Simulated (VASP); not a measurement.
# KSbF3 (Pm-3m) in VASP: notebook, part 2 of 2

VASP 6.6.1. The steps go on from the part before.

### Step 3. Relaxation of cell and atoms, PBE

This run uses another cell than the first one, of 21.11 Å³/atom.

File INCAR:

```
PREC = Accurate
ENCUT = 600
EDIFF = 1E-7
ISMEAR = 0
SIGMA = 0.1
LREAL = False
LASPH = True
NELM = 100
ALGO = Normal
ISIF = 3
LWAVE = False
LCHARG = False
GGA = PE
IBRION = 2
NSW = 100
EDIFFG = -0.005
```

File KPOINTS:

```
Automatic mesh
0
Gamma
  8 8 8
```

File POSCAR:

```
KSbF3
1.0
    4.7260555421      0.0000000000      0.0000000000
    0.0000000000      4.7260555421      0.0000000000
    0.0000000000      0.0000000000      4.7260555421
K Sb F
1 1 3
Direct
    0.0000000000      0.0000000000      0.0000000000
    0.5000000000      0.5000000000      0.5000000000
    0.5000000000      0.5000000000      0.0000000000
    0.0000000000      0.5000000000      0.5000000000
    0.5000000000      0.0000000000      0.5000000000
```

Potentials or basis: VASP PAW PBE potentials, release 64 (K_sv, Sb, F).

The run is started by

```sh
> cat potpaw_PBE.64/K_sv/POTCAR potpaw_PBE.64/Sb/POTCAR potpaw_PBE.64/F/POTCAR > POTCAR
> mpirun -np 1 vasp_std > vasp.out
```

OUTCAR:

```text
PREC = Accurate
   ENCUT = 600
   EDIFF = 1E-7
   ISMEAR = 0
   LREAL = False
   LASPH = True
   NELM = 100
   ISIF = 3
   GGA = PE
   IBRION = 2
   NSW = 100
   EDIFFG = -0.005

 ion  position               nearest neighbor table
   1  0.000  0.000  0.000-
   2  0.500  0.500  0.500-   3 2.36   4 2.36   5 2.36   3 2.36   5 2.36   4 2.36
   3  0.500  0.500  0.000-   2 2.36   2 2.36
   4  0.000  0.500  0.500-   2 2.36   2 2.36
   5  0.500  0.000  0.500-   2 2.36   2 2.36

  LATTYP: Found a simple cubic cell.
 ALAT       =     4.7260555421

  Lattice vectors:

 A1 = (   4.7260555421,   0.0000000000,   0.0000000000)
 A2 = (   0.0000000000,   4.7260555421,   0.0000000000)
 A3 = (   0.0000000000,   0.0000000000,   4.7260555421)

Analysis of symmetry for initial positions (statically):
=====================================================================
 Subroutine PRICEL returns:
 Original cell was already a primitive cell.

[... 174 lines left out ...]
  ---------------------------------------------------
  free energy    TOTEN  =       -20.60696532 eV

  energy without entropy =      -20.59700095  energy(sigma->0) =      -20.60198314

------------------------ aborting loop because EDIFF is reached ----------------------------------------

  FORCE on cell =-STRESS in cart. coord.  units (eV):
  Direction    XX          YY          ZZ          XY          YZ          ZX
  --------------------------------------------------------------------------------------
  -------------------------------------------------------------------------------------
  Total       -0.2757862     -0.2757862     -0.2757862     -0.0000000      0.0000000     -0.0000000
  in kB       -4.1858782     -4.1858782     -4.1858782     -0.0000000      0.0000000     -0.0000000
  external PRESSURE =      -4.1858782 kB  Pullay stress =       0.0000000 kB
[... 65 lines left out ...]
--------------------------------------- Ionic step        3  -------------------------------------------

 number of electron      35.0000043 magnetization

 Free energy of the ion-electron system (eV)
  ---------------------------------------------------
  ext. energy  EPLUGINS =         0.00000000
  ---------------------------------------------------
  free energy    TOTEN  =       -20.60829272 eV

  energy without entropy =      -20.59851927  energy(sigma->0) =      -20.60340599

 E-fermi :   3.6608     XC(G=0):  -8.1904

 val. band max:        3.6567569832   @ k =   0.3750   0.3750   0.2500
 cond. band min:       3.6793038625   @ k =   0.5000   0.3750   0.2500
 fundamental gap:      0.0225468793
 Fermi energy:         3.6608263129

 k-point     1 :       0.0000    0.0000    0.0000
  band No.  band energies     occupation
      1     -28.5380      2.00000
      2     -21.4714      2.00000
      3     -21.1400      2.00000
      4     -21.1400      2.00000
      5     -11.9954      2.00000
      6     -11.9954      2.00000
[... 565 lines left out ...]
     20       5.4560      0.00000
     21       7.2569      0.00000

 [... further k-points ...]
[... 5 lines left out ...]
  --------------------------------------------------------------------------------------
  -------------------------------------------------------------------------------------
  Total       -0.0018361     -0.0018361     -0.0018361      0.0000000     -0.0000000      0.0000000
  in kB       -0.0281337     -0.0281337     -0.0281337      0.0000000     -0.0000000      0.0000000
  external PRESSURE =      -0.0281337 kB  Pullay stress =       0.0000000 kB
[... 20 lines left out ...]
  FREE ENERGIE OF THE ION-ELECTRON SYSTEM (eV)
  ---------------------------------------------------
  free  energy   TOTEN  =       -20.6082927158 eV

  energy  without entropy=      -20.5985192685  energy(sigma->0) =      -20.60340599

 reached required accuracy - stopping structural energy minimisation
```

OSZICAR:

```text
N       E                     dE             d eps       ncg     rms          rms(c)
DAV:   1     0.325985508237E+03    0.32599E+03   -0.18269E+04  1470   0.168E+03
[... 29 lines left out ...]
DAV:   2    -0.206083571064E+02    0.68511E-03   -0.40791E-03  1694   0.504E-01    0.479E-02
DAV:   3    -0.206083029847E+02    0.54122E-04   -0.18495E-04  1766   0.118E-01    0.264E-02
DAV:   4    -0.206082896575E+02    0.13327E-04   -0.61694E-05  2093   0.444E-02    0.192E-02
DAV:   5    -0.206082909692E+02   -0.13117E-05   -0.52062E-06  1783   0.175E-02    0.830E-03
DAV:   6    -0.206082922717E+02   -0.13025E-05   -0.13356E-06  2243   0.737E-03    0.110E-03
DAV:   7    -0.206082926968E+02   -0.42507E-06   -0.10227E-07  1280   0.195E-03    0.413E-04
DAV:   8    -0.206082927158E+02   -0.19022E-07   -0.10086E-08   765   0.705E-04
   3 F= -.20608293E+02 E0= -.20603406E+02  d E =-.132739E-02
```

Run time: 3.2 min. Hardware: 1 thread of AMD EPYC 7R43 (Zen 3), shared host; peak memory 0.28 GiB.

What came out:

```yaml
Free_energy: -20.6083 eV
Relaxed_volume: 20.91 Å³/atom
Relaxed_cell: a = 4.711 Å, b = 4.711 Å, c = 4.711 Å, α = 90.00°, β = 90.00°, γ = 90.00°
Space_group_after_relaxing_to_0.1_Å: Pm-3m (No. 221)
Energy_gained_by_relaxing: 0.3 meV/atom
Ionic_steps: 3
Pressure_after_relaxing: 0.0 GPa
Band_gap_on_the_k_mesh: zero (an odd number of electrons rules out a gap without spin polarisation)
```

The path:
| step | energy change (eV) | largest force (eV/Å) | pressure (GPa) | volume (Å³) |
| --- | --- | --- | --- | --- |
| 1 | 0.0000 | 0.0000 | -0.42 | 105.56 |
| 2 | -0.0013 | 0.0000 | -0.07 | 104.72 |
| 3 | -0.0013 | 0.0000 | 0.00 | 104.57 |

Final structure:
```
K Sb F
1.0
     4.71119    0.00000    0.00000
     0.00000    4.71119    0.00000
     0.00000    0.00000    4.71119
K Sb F
1 1 3
Direct
  0.00000 0.00000 0.00000
  0.50000 0.50000 0.50000
  0.50000 0.50000 0.00000
  0.00000 0.50000 0.50000
  0.50000 0.00000 0.50000
```

Levels at points of the mesh, in eV from the Fermi level:
| k point | band 15 | band 16 | band 17 | band 18 | band 19 | band 20 |
| --- | --- | --- | --- | --- | --- | --- |
| (0.00, 0.00, 0.00) | -6.07 | -6.07 | -6.07 | 1.45 | 2.68 | 2.68 |
| (0.50, 0.00, 0.00) | -6.11 | -6.11 | -4.91 | -0.17 | 2.31 | 2.31 |
| (0.50, 0.50, 0.00) | -6.22 | -5.78 | -3.69 | -0.22 | -0.22 | 2.18 |
| (0.50, 0.50, 0.50) | -5.77 | -5.77 | -2.62 | -0.65 | -0.65 | -0.65 |

Caveat: spin-orbit coupling is left out, which moves the levels of the heavy elements; an odd number of electrons without spin polarisation forces a metal; a magnetic or distorted state may lie lower.

### Step 4. Single point, PBE

This run uses another cell than the first one, of 21.11 Å³/atom.

File INCAR:

```
SYSTEM = KSbF3
  PREC = Accurate
  ENCUT = 520
  EDIFF = 1E-7
  ISMEAR = 0
  SIGMA = 0.1
  LREAL = .False.
  LASPH = .True.
  NELM = 100
  ALGO = Normal
  ISIF = 2
  LWAVE = .False.
  LCHARG = .True.
  GGA = PE
  LELF = .True.
  LVHAR = .True.
  NBANDS = 26
```

File KPOINTS:

```
regular mesh
0
Gamma
  6 6 6
  0 0 0
```

POSCAR is that of step 3.

The run is started by

```sh
> cat potpaw_PBE.64/K_sv/POTCAR potpaw_PBE.64/Sb/POTCAR potpaw_PBE.64/F/POTCAR > POTCAR
> mpirun -np 1 vasp_std > vasp.out
```

Run time: 55 s. Hardware: 1 thread of AMD EPYC 7R43 (Zen 3), shared host; peak memory 0.2 GiB.

It converged, with:

* Free energy: -20.6521 eV
* Pressure: -0.4 GPa
* Band gap on the k mesh: zero (an odd number of electrons rules out a gap without spin polarisation)

Levels at points of the mesh, in eV from the Fermi level:
```csv
k point,band 14,band 15,band 16,band 17,band 18,band 19,band 20,band 21
"(0.00, 0.00, 0.00)",-6.02,-5.98,-5.98,-5.98,1.49,2.67,2.67,2.67
"(0.50, 0.00, 0.00)",-6.06,-6.02,-6.02,-4.88,-0.15,2.31,2.31,3.94
"(0.50, 0.50, 0.00)",-6.13,-6.13,-5.69,-3.67,-0.20,-0.20,2.18,3.48
"(0.50, 0.50, 0.50)",-5.69,-5.69,-5.69,-2.62,-0.63,-0.63,-0.63,4.67
```

Caveat: spin-orbit coupling is left out, which moves the levels of the heavy elements; an odd number of electrons without spin polarisation forces a metal; a magnetic or distorted state may lie lower.

### Step 5. Relaxation of cell and atoms, PBE

This run uses another cell than the first one, of 13.22 Å³/atom.

File INCAR:

```
SYSTEM = KSbF3
ALGO = Normal
EDIFF = 1E-7
EDIFFG = -0.05
ENCUT = 600
GGA = PE
IBRION = 2
ISIF = 3
ISMEAR = 0
LASPH = .True.
LCHARG = .False.
LREAL = .False.
LWAVE = .False.
NELM = 100
NSW = 100
PREC = Accurate
SIGMA = 0.1
```

File KPOINTS:

```
k-points
0
Gamma
  6 6 6
  0 0 0
```

Changes to POSCAR since step 4:

```diff
@@ -2,5 +2,5 @@
 1.0
-    4.7260555421      0.0000000000      0.0000000000
-    0.0000000000      4.7260555421      0.0000000000
-    0.0000000000      0.0000000000      4.7260555421
+    4.0432064516      0.0000000000      0.0000000000
+    0.0000000000      4.0432064516      0.0000000000
+    0.0000000000      0.0000000000      4.0432064516
 K Sb F
```

The run is started by

```sh
> cat potpaw_PBE.64/K_sv/POTCAR potpaw_PBE.64/Sb/POTCAR potpaw_PBE.64/F/POTCAR > POTCAR
> mpirun -np 1 vasp_std > vasp.out
```

It took 1.9 min on 1 thread of AMD EPYC 7R43 (Zen 3), shared host; peak memory 0.16 GiB.

Results (log left out):

| Item | Value |
| --- | --- |
| Free energy | -20.5231 eV |
| Relaxed volume | 20.38 Å³/atom |
| Relaxed cell | a = 4.671 Å, b = 4.671 Å, c = 4.671 Å, α = 90.00°, β = 90.00°, γ = 90.00° |
| Space group after relaxing (to 0.1 Å) | Pm-3m (No. 221) |
| Energy gained by relaxing | 920.5 meV/atom |
| Ionic steps | 4 |
| Pressure after relaxing | 0.0 GPa |
| Band gap on the k mesh | zero (an odd number of electrons rules out a gap without spin polarisation) |

Step by step:
```csv
step,energy change (eV),largest force (eV/Å),pressure (GPa),volume (Å³)
1,0.0000,0.0000,58.37,66.10
2,-3.8366,0.0000,-10.29,123.70
3,-4.5979,0.0000,1.01,100.27
4,-4.6027,0.0000,-0.04,101.88
```

Final structure:
```cif
data_structure
_symmetry_space_group_name_H-M 'P 1'
_symmetry_Int_Tables_number 1
_cell_length_a 4.6705
_cell_length_b 4.6705
_cell_length_c 4.6705
_cell_angle_alpha 90.000
_cell_angle_beta 90.000
_cell_angle_gamma 90.000
_cell_volume 101.88
loop_
_atom_site_label
_atom_site_type_symbol
_atom_site_fract_x
_atom_site_fract_y
_atom_site_fract_z
_atom_site_occupancy
K1 K 0.00000 0.00000 0.00000 1
Sb1 Sb 0.50000 0.50000 0.50000 1
F1 F 0.50000 0.50000 0.00000 1
F2 F 0.00000 0.50000 0.50000 1
F3 F 0.50000 0.00000 0.50000 1
```

Levels at points of the mesh, in eV from the Fermi level:
```tsv
k point	band 13	band 14	band 15	band 16	band 17	band 18	band 19	band 20	band 21
(0.00, 0.00, 0.00)	-6.27	-6.27	-6.23	-6.23	-6.23	1.42	2.78	2.78	2.78
(0.50, 0.00, 0.00)	-6.36	-6.31	-6.28	-6.28	-4.94	-0.15	2.38	2.38	3.97
(0.50, 0.50, 0.00)	-6.53	-6.39	-6.39	-5.93	-3.66	-0.20	-0.20	2.25	3.44
(0.50, 0.50, 0.50)	-6.85	-5.92	-5.92	-5.92	-2.55	-0.66	-0.66	-0.66	4.65
```

Caveat: the volume moved by over 15 % at a fixed basis, so the end points are rough; spin-orbit coupling is left out, which moves the levels of the heavy elements; an odd number of electrons without spin polarisation forces a metal; a magnetic or distorted state may lie lower.

### Step 6. Overview

```tsv
task	cell	k mesh	cutoff (eV)	gap on the mesh (eV)	pressure (GPa)	relaxed volume (Å³/atom)
single point	a = 4.733 Å, 5 atoms	8 × 8 × 8	520	none	-0.6	-
relaxation of cell and atoms	relaxed from a = 4.726 Å, 5 atoms	8 × 8 × 8	600	none	0.0	20.91
single point	a = 4.726 Å, 5 atoms	6 × 6 × 6	520	none	-0.4	-
relaxation of cell and atoms	relaxed from a = 4.043 Å, 5 atoms	6 × 6 × 6	600	none	0.0	20.38
```

Alike in all rows: level PBE; potentials or basis VASP PAW PBE potentials, release 64 (K_sv, Sb, F); no spin polarisation; smearing gaussian 0.1 eV.

Caveats: spin-orbit coupling is left out, which moves the levels of the heavy elements; an odd number of electrons without spin polarisation forces a metal; a magnetic or distorted state may lie lower; the volume moved by over 15 % at a fixed basis, so the end points are rough (at least some runs).

Total energies depend on the potentials used, so only differences within one code and one set of settings carry meaning.

The gap in the log of VASP goes by the Fermi energy; the results here count the filled bands.